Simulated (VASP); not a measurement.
Write the native input for VASP 6.6.1 that does the following.

* Task: single point
* Functional: PBE
* Dispersion: D3(BJ)
* Potentials or basis: VASP PAW PBE potentials, release 64 (Se, W_sv)
* Cutoff: 520 eV
* k mesh: 9 × 9 × 1
* Occupations: gaussian, width 0.05 eV
* Spin: no spin polarisation
* Dipole correction: yes
* Further INCAR settings: ALGO = Normal; EDIFF = 1e-06; NBANDS = 35

The structure of WSe2 lies in POSCAR:

```
WSe2
1.0
    3.2854926209      0.0000000000      0.0000000000
   -1.6427463104      2.8453200736      0.0000000000
    0.0000000000      0.0000000000     24.2386466044
Se W
4 2
Direct
    0.3333333333      0.6666666667      0.1856539300
    0.3333333333      0.6666666667      0.3246601772
    0.3333333333      1.1666666667      0.4550304925
    0.3333333333      1.1666666667      0.5940367397
    0.6666666667      0.3333333333      0.2551570536
    0.6666666667      0.8333333333      0.5245336161
```

This cell differs from its parent crystal: layers slid over each other.

The input as run:

INCAR

```
SYSTEM = WSe2
PREC = Accurate ; ENCUT = 520
EDIFF = 1E-6 ; ISMEAR = 0
SIGMA = 0.05 ; LREAL = .False.
LASPH = .True. ; NELM = 60
ALGO = Normal ; ISIF = 2
LWAVE = .False. ; LCHARG = .False.
LDIPOL = .True. ; IDIPOL = 3
DIPOL = 0.5 0.5 0.390 ; GGA = PE
IVDW = 12 ; NBANDS = 35
```

KPOINTS

```
Automatic mesh
0
Gamma
  9 9 1
  0 0 0
```

Potentials or basis: VASP PAW PBE potentials, release 64 (Se, W_sv).

Run with:

```console
$ cat potpaw_PBE.64/Se/POTCAR potpaw_PBE.64/W_sv/POTCAR > POTCAR
$ mpirun -np 1 vasp_std > vasp.out
```

It gave:

```json
{"Largest force": "0.037 eV/Å", "Band gap on the k mesh": "1.45 eV (least direct gap 1.65 eV)", "Dispersion energy per atom": "-0.399 eV"}
```

Caveat: the cell differs from its parent crystal (layers slid over each other); spin-orbit coupling is left out, which moves the levels of the heavy elements.

Wall time 120 s on 1 thread of Intel(R) Xeon(R) 6975P-C (Granite Rapids), on a shared host, peak memory 0.41 GiB.
